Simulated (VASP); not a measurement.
A run of VASP 6.6.1 is set up as follows.

POSCAR

```
HfN
1.0
    3.1339080200      0.0000000000      0.0000000000
   -1.5669540100      2.7140439600      0.0000000000
    0.0000000000      0.0000000000      5.4167677200
Hf N
2 2
Direct
    0.6666666700      0.3333333300      0.7500000000
    0.3333333300      0.6666666700      0.2500000000
    0.0000000000      0.0000000000      0.0000000000
    0.0000000000      0.0000000000      0.5000000000
```

The input INCAR.step1:

```
PREC = Accurate
ENCUT = 600
ISMEAR = 1
SIGMA = 0.05
LREAL = False
LASPH = True
NELM = 60
GGA = PE
ALGO = Normal
EDIFF = 1E-4
LWAVE = True
LCHARG = False
```

File INCAR.step2:

```
PREC = Accurate
ENCUT = 600
EDIFF = 1E-7
ISMEAR = 1
SIGMA = 0.05
LREAL = False
LASPH = True
NELM = 60
ALGO = Normal
ISIF = 3
LWAVE = False
LCHARG = False
METAGGA = R2SCAN
LMIXTAU = True
IBRION = 2
NSW = 80
EDIFFG = -0.02
PSTRESS = 400.0
ISTART = 1
```

KPOINTS

```
Automatic mesh
0
Gamma
  6 6 3
```

Potentials or basis: VASP PAW PBE potentials, release 64 (Hf_pv, N).

Launch:

```bash
$ cat potpaw_PBE.64/Hf_pv/POTCAR potpaw_PBE.64/N/POTCAR > POTCAR
$ cp INCAR.step1 INCAR
$ mpirun -np 1 vasp_std > vasp.out
$ cp INCAR.step2 INCAR
$ mpirun -np 1 vasp_std > vasp.out
```

**Question.** What does it give for the relaxed cell?

**Answer.** a = 3.012 Å, b = 3.012 Å, c = 5.238 Å, α = 90.00°, β = 90.00°, γ = 120.00°.

**Question.** Predict the relaxed volume.

**Answer.** 10.29 Å³/atom.

**Question.** What does it give for the band gap on the k mesh?

**Answer.** Zero (bands 15 and 16 overlap by 1.27 eV).

Final structure:
```
Hf N
1.0
     3.01155    0.00000    0.00000
    -1.50577    2.60808    0.00000
     0.00000    0.00000    5.23792
Hf N
2 2
Direct
  0.66667 0.33333 0.75000
  0.33333 0.66667 0.25000
  0.00000 0.00000 0.00000
  0.00000 0.00000 0.50000
```

Caveat: the k points lie up to 0.40 Å⁻¹ apart in the final cell, too coarse for converged energies and pressures of a metal; the cell is relaxed towards a set pressure, so the run minimises the enthalpy, not the energy; the PAW data sets were made with another functional, which shifts forces and pressure a little; spin-orbit coupling is left out, which moves the levels of the heavy elements.

Cost: the r2SCAN cell relaxation behind this (4 atoms in its input) needed 12 min (wall time) on one MPI rank of Intel Xeon Platinum 8259CL (Skylake/Cascade Lake). The host was shared with other jobs.
